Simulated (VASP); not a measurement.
# Sn2NO2 in VASP: single point with PBE+D3(BJ)

Aim: the single point of Sn2NO2 with PBE+D3(BJ).

All numbers are computed with VASP 6.6.1; they aren't measurements. Logs are shortened: lines on timing, memory, paths and dates and some standing lists are left out, and cuts for length are marked.

## 1. The cell of the first run

The cell holds a slab with vacuum, 10 atoms: a = 3.836 Å, b = 6.114 Å, c = 23.222 Å, α = 90.00°, β = 90.00°, γ = 90.00°.

## 2. Single point, PBE+D3(BJ)

Contents of INCAR:

```
SYSTEM = Sn2NO2
PREC = Accurate
ENCUT = 520
EDIFF = 1E-6
ISMEAR = 0
SIGMA = 0.1
LREAL = .False.
LASPH = .True.
NELM = 120
ALGO = Normal
ISIF = 2
LWAVE = .False.
LCHARG = .False.
LDIPOL = .True.
IDIPOL = 3
DIPOL = 0.5 0.5 0.319
GGA = PE
IVDW = 12
NBANDS = 56
GGA_COMPAT = .False.
NELMDL = -8
```

Contents of KPOINTS:

```
regular mesh
0
Gamma
  7 5 1
  0 0 0
```

Contents of POSCAR:

```
Sn2NO2
1.0
    3.8363720854      0.0000000000      0.0000000000
    0.0000000000      6.1139355937      0.0000000000
    0.0000000000      0.0000000000     23.2216647157
O Sn N
4 4 2
Direct
    0.0000000000      0.3937311051      0.1722529392
    0.5000000000      0.5905966576      0.2365705673
    0.0000000000      0.7891442786      0.3005721503
    0.5000000000      0.9914786678      0.3626641250
    0.5000000000      0.2462583311      0.2035430123
    0.0000000000      0.7380694316      0.2052804941
    0.5000000000      0.6484830883      0.3348315348
    0.0000000000      0.1189669940      0.3315166307
    0.7500000000      1.4914786678      0.4961601529
    0.7500000000      1.4914786678      0.5435297112
```

Potentials or basis: VASP PAW PBE potentials, release 64 (O, Sn_d, N).

The run is started by

```sh
> cat potpaw_PBE.64/O/POTCAR potpaw_PBE.64/Sn_d/POTCAR potpaw_PBE.64/N/POTCAR > POTCAR
> mpirun -np 1 vasp_std > vasp.out
```

OUTCAR:

```text
SYSTEM = Sn2NO2
   PREC = Accurate
   ENCUT = 520
   EDIFF = 1E-6
   ISMEAR = 0
   LREAL = .False.
   LASPH = .True.
   NELM = 120
   ISIF = 2
   GGA = PE
   IVDW = 12
   NELMDL = -8
 IVDW          = 12

 ion  position               nearest neighbor table
   1  0.000  0.394  0.172-   6 2.24   5 2.24   5 2.24
   2  0.500  0.591  0.237-   5 2.24   6 2.24   6 2.24   7 2.31
   3  0.000  0.789  0.301-   8 2.14   6 2.23   7 2.25   7 2.25
   4  0.500  0.991  0.363-   8 2.19   8 2.19   7 2.19
   5  0.500  0.246  0.204-   1 2.24   1 2.24   2 2.24   6 3.57   6 3.57   8 3.62   8 3.62   6 3.65
                             6 3.65
   6  0.000  0.738  0.205-   3 2.23   1 2.24   2 2.24   2 2.24   5 3.57   5 3.57   7 3.61   7 3.61
                             5 3.65   5 3.65   8 3.74
   7  0.500  0.648  0.335-   4 2.19   3 2.25   3 2.25   2 2.31   8 3.46   8 3.46   6 3.61   6 3.61

   8  0.000  0.119  0.332-   3 2.14   4 2.19   4 2.19   7 3.46   7 3.46   5 3.62   5 3.62   6 3.74

   9  0.750  0.491  0.496-  10 1.10
  10  0.750  0.491  0.544-   9 1.10

  LATTYP: Found a simple orthorhombic cell.
 ALAT       =     3.8363720854
 B/A-ratio  =     1.5936763843
 C/A-ratio  =     6.0530272348

  Lattice vectors:

 A1 = (   3.8363720854,   0.0000000000,   0.0000000000)
 A2 = (   0.0000000000,   6.1139355937,   0.0000000000)
 A3 = (   0.0000000000,   0.0000000000,  23.2216647157)

Analysis of symmetry for initial positions (statically):
=====================================================================
 Subroutine PRICEL returns:
 Original cell was already a primitive cell.

 Routine SETGRP: Setting up the symmetry group for a
 simple orthorhombic supercell.

 Subroutine GETGRP returns: Found  1 space group operations
 (whereof  1 operations were pure point group operations)
 out of a pool of  8 trial point group operations.

The static configuration has the point symmetry C_1 .

Analysis of symmetry for dynamics (positions and initial velocities):
=====================================================================
 Subroutine PRICEL returns:
 Original cell was already a primitive cell.

 Routine SETGRP: Setting up the symmetry group for a
 simple orthorhombic supercell.

 Subroutine GETGRP returns: Found  1 space group operations
 (whereof  1 operations were pure point group operations)
 out of a pool of  8 trial point group operations.

The dynamic configuration has the point symmetry C_1 .

 Subroutine INISYM returns: Found  1 space group operations
 (whereof  1 operations are pure point group operations),
 and found     1 'primitive' translations

----------------------------------------------------------------------------------------

                                     Primitive cell

  volume of cell :     544.6719

  direct lattice vectors                    reciprocal lattice vectors
     3.836372085  0.000000000  0.000000000     0.260662933  0.000000000  0.000000000
     0.000000000  6.113935594  0.000000000     0.000000000  0.163560768  0.000000000
     0.000000000  0.000000000 23.221664716     0.000000000  0.000000000  0.043063235

  length of vectors
     3.836372085  6.113935594 23.221664716     0.260662933  0.163560768  0.043063235

  position of ions in fractional coordinates (direct lattice)
     0.000000000  0.393731105  0.172252939
     0.500000000  0.590596658  0.236570567
     0.000000000  0.789144279  0.300572150
     0.500000000  0.991478668  0.362664125
     0.500000000  0.246258331  0.203543012
     0.000000000  0.738069432  0.205280494
     0.500000000  0.648483088  0.334831535
     0.000000000  0.118966994  0.331516631
     0.750000000  0.491478668  0.496160153
     0.750000000  0.491478668  0.543529711

  ion indices of the primitive-cell ions
   primitive index   ion index
                 1           1
                 2           2
                 3           3
                 4           4
                 5           5
                 6           6
                 7           7
                 8           8
                 9           9
                10          10

----------------------------------------------------------------------------------------

 KPOINTS: regular mesh

Automatic generation of k-mesh.
 Grid dimensions read from file:
 generate k-points for:    7    5    1

 Generating k-lattice:

  Cartesian coordinates                     Fractional coordinates (reciprocal lattice)
     0.037237562  0.000000000  0.000000000     0.142857143  0.000000000  0.000000000
     0.000000000  0.032712154  0.000000000     0.000000000  0.200000000  0.000000000
     0.000000000  0.000000000  0.043063235     0.000000000  0.000000000  1.000000000

  Length of vectors
     0.037237562  0.032712154  0.043063235

  Shift w.r.t. Gamma in fractional coordinates (k-lattice)
     0.000000000  0.000000000  0.000000000

 Subroutine IBZKPT returns following result:
 ===========================================

 Found     18 irreducible k-points:

 Following reciprocal coordinates:
            Coordinates               Weight
  0.000000  0.000000  0.000000      1.000000
  0.142857  0.000000  0.000000      2.000000
  0.285714  0.000000  0.000000      2.000000
  0.428571  0.000000  0.000000      2.000000
  0.000000  0.200000  0.000000      2.000000
  0.142857  0.200000  0.000000      2.000000
[... 10 lines left out ...]
  0.428571  0.400000  0.000000      2.000000
  0.428571 -0.400000  0.000000      2.000000
   k-points           NKPTS =     18   k-points in BZ     NKDIM =     18   number of bands    NBANDS=     56
   number of dos      NEDOS =    301   number of ions     NIONS =     10
   total plane-waves  NPLWV = 259200
   dimension x,y,z NGX =    30 NGY =   48 NGZ =  180
   dimension x,y,z NGXF=    60 NGYF=   96 NGZF=  360
   ions per type =               4   4   2
   NGX,Y,Z   is equivalent  to a cutoff of  13.00, 13.05, 12.89 a.u.
   NGXF,Y,Z  is equivalent  to a cutoff of  26.00, 26.10, 25.77 a.u.
 SYSTEM =  Sn2NO2
   PREC   = accura    normal or accurate (medium, high low for compatibility)
   ISTART =      0    job   : 0-new  1-cont  2-samecut
   ICHARG =      2    charge: 1-file 2-atom 10-const
   ISPIN  =      1    spin polarized calculation?
   LNONCOLLINEAR =      F non collinear calculations
   LSORBIT =      F    spin-orbit coupling
   LASPH  =      T    aspherical Exc in radial PAW
   ENCUT  =  520.0 eV  38.22 Ry    6.18 a.u.   7.13 11.37 43.18*2*pi/ulx,y,z
   NELM   =    120;   NELMIN=  2; NELMDL= -8     # of ELM steps
   EDIFF  = 0.1E-05   stopping-criterion for ELM
   LREAL  =      F    real-space projection
   EDIFFG = 0.1E-04   stopping-criterion for IOM
   NSW    =      0    number of steps for IOM
   IBRION =     -1    ionic relax: 0-MD 1-quasi-New 2-CG
   NFREE  =      0    steps in history (QN), initial steepest desc. (CG)
   ISIF   =      2    stress and relaxation
   ISYM   =      2    0-nonsym 1-usesym 2-fastsym
   POTIM  = 0.5000    time-step for ionic-motion
   TEBEG  =    0.0;   TEEND  =   0.0 temperature during run
   PSTRESS=    0.0 pullay stress
   NELECT =      90.0000    total number of electrons
   NUPDOWN=      -1.0000    fix difference up-down
   EMIN   =  10.00;   EMAX   =-10.00  energy-range for DOS
   EFERMI =   0.00;   METHOD = LEGACY
   ISMEAR =     0;   SIGMA  =   0.10  broadening in eV -4-tet -1-fermi 0-gaus
   EFERMI_NEDOS =   21; number of points for ismear=-14 and -15
   IALGO  =     38    algorithm
   IMIX   =      4    mixing-type and parameters
     AMIX     =   0.40;   BMIX     =  1.00
     AMIX_MAG =   1.60;   BMIX_MAG =  1.00
  volume/ion in A,a.u.               =      54.47       367.56
  Fermi-wavevector in a.u.,A,eV,Ry     =   0.898347  1.697629 10.980268  0.807027
  Thomas-Fermi vector in A             =   2.021045
   LORBIT       =      0    0 simple, 1 ext, 2 COOP (PROOUT), +10 PAW based schemes
   GGA     = PE    functional components
   LHFCALC =     F    Hartree Fock is set to
   AEXX    =    0.0000 exact exchange contribution
   IVDW    =    12    specifies the selected vdW correction
   LEPSILON=     F    determine dielectric tensor
   LRPA    =     F    only Hartree local field effects (RPA)
 non-spin polarized calculation
 Gauss-broadening in eV      SIGMA  =   0.10
  energy-cutoff  :      520.00
  volume of cell :      544.67
 maximum number of plane-waves:     14701
 NGX is ok and might be reduce to    30
   NGX = 15   NGY = 23   NGZ = 87

 dipolmoment           0.000000      0.000000      0.000023 electrons x Angstroem

 number of electron      90.0000019 magnetization

 dipolmoment           0.000000      0.000000     -0.037501 electrons x Angstroem

 Free energy of the ion-electron system (eV)
  ---------------------------------------------------
  ext. energy  EPLUGINS =         0.00000000
  ---------------------------------------------------
  free energy    TOTEN  =       -60.92155459 eV

  energy without entropy =      -60.92155459  energy(sigma->0) =      -60.92155459

 E-fermi :  -0.8709     XC(G=0):  -3.8600

 val. band max:       -1.3021391179   @ k =   0.0000   0.0000   0.0000
 cond. band min:      -0.4130463066   @ k =   0.0000   0.2000   0.0000
 fundamental gap:      0.8890928113
 Fermi energy:        -0.8709279990

 k-point     1 :       0.0000    0.0000    0.0000
  band No.  band energies     occupation
      1     -25.5356      2.00000
      2     -22.9896      2.00000
      3     -22.8661      2.00000
      4     -22.8299      2.00000
      5     -22.7845      2.00000
      6     -22.7283      2.00000
[... 1051 lines left out ...]
     55       3.8356      0.00000
     56       4.3729      0.00000

------------------------ aborting loop because EDIFF is reached ----------------------------------------

 vacuum level on the upper side and lower side of the slab       (xc-potential included)        -0.290        -0.007

 Edisp (eV)   -1.29102

 E8    (eV) :    -0.5692

  FORCE on cell =-STRESS in cart. coord.  units (eV):
  Direction    XX          YY          ZZ          XY          YZ          ZX
  --------------------------------------------------------------------------------------
  -------------------------------------------------------------------------------------
  Total      -4.60935    -1.56408     2.28894    -0.00685    -0.01174     0.05481
  in kB     -13.55861    -4.60081     6.73301    -0.02014    -0.03452     0.16123
  external pressure =       -3.81 kB  Pullay stress =        0.00 kB

 VOLUME and BASIS-vectors are now :
 -----------------------------------------------------------------------------
  energy-cutoff  :      520.00
  volume of cell :      544.67
      direct lattice vectors                 reciprocal lattice vectors
     3.836372085  0.000000000  0.000000000     0.260662933  0.000000000  0.000000000
     0.000000000  6.113935594  0.000000000     0.000000000  0.163560768  0.000000000
     0.000000000  0.000000000 23.221664716     0.000000000  0.000000000  0.043063235

 POSITION                                       TOTAL-FORCE (eV/Angst)
 -----------------------------------------------------------------------------------
      0.00000      2.40725      4.00000         0.000551     -0.335401      0.306687
      1.91819      3.61087      5.49356        -0.000080     -0.246913      0.354643
      0.00000      4.82478      6.97979        -0.005831      0.013495     -0.005034
      1.91819      6.06184      8.42166         0.000117      0.008347      0.064939
      1.91819      1.50561      4.72661         0.000138      1.267732     -0.104892
      0.00000      4.51251      4.76695        -0.000979     -0.680873     -0.629113
      1.91819      3.96478      7.77535        -0.006916     -0.115618      0.048349
      0.00000      0.72736      7.69837        -0.003577      0.094868     -0.012784
      2.87728      3.00487     11.52166         0.028383     -0.008776     -2.122716
      2.87728      3.00487     12.62166        -0.011806      0.003141      2.099921
 -----------------------------------------------------------------------------------
    total drift:                               -0.000016      0.000794     -0.000156

  FREE ENERGIE OF THE ION-ELECTRON SYSTEM (eV)
  ---------------------------------------------------
  free  energy   TOTEN  =       -62.2125781282 eV

  energy  without entropy=      -62.2125781281  energy(sigma->0) =      -62.21257813

 vacuum level on the upper side and lower side of the slab         2.989         3.280
```

It took 37 min on 1 thread of Intel Xeon 8259CL, shared host; peak memory 0.83 GiB.

What came out:

- Free energy: -62.2126 eV
- Largest force: 2.123 eV/Å
- Band gap on the k mesh: 0.89 eV (least direct gap 0.94 eV)
- Dispersion energy per atom: -0.129 eV

Forces in eV/Å, atoms in the order of the input:
```
O    0.001 -0.335  0.307
O    0.000 -0.247  0.355
O   -0.006  0.013 -0.005
O    0.000  0.008  0.065
Sn   0.000  1.268 -0.105
Sn  -0.001 -0.681 -0.629
Sn  -0.007 -0.116  0.048
Sn  -0.004  0.095 -0.013
N    0.028 -0.009 -2.123
N   -0.012  0.003  2.100
```

Caveat: the standard files for N, O and F lose accuracy on very short bonds; spin-orbit coupling is left out, which moves the levels of the heavy elements.
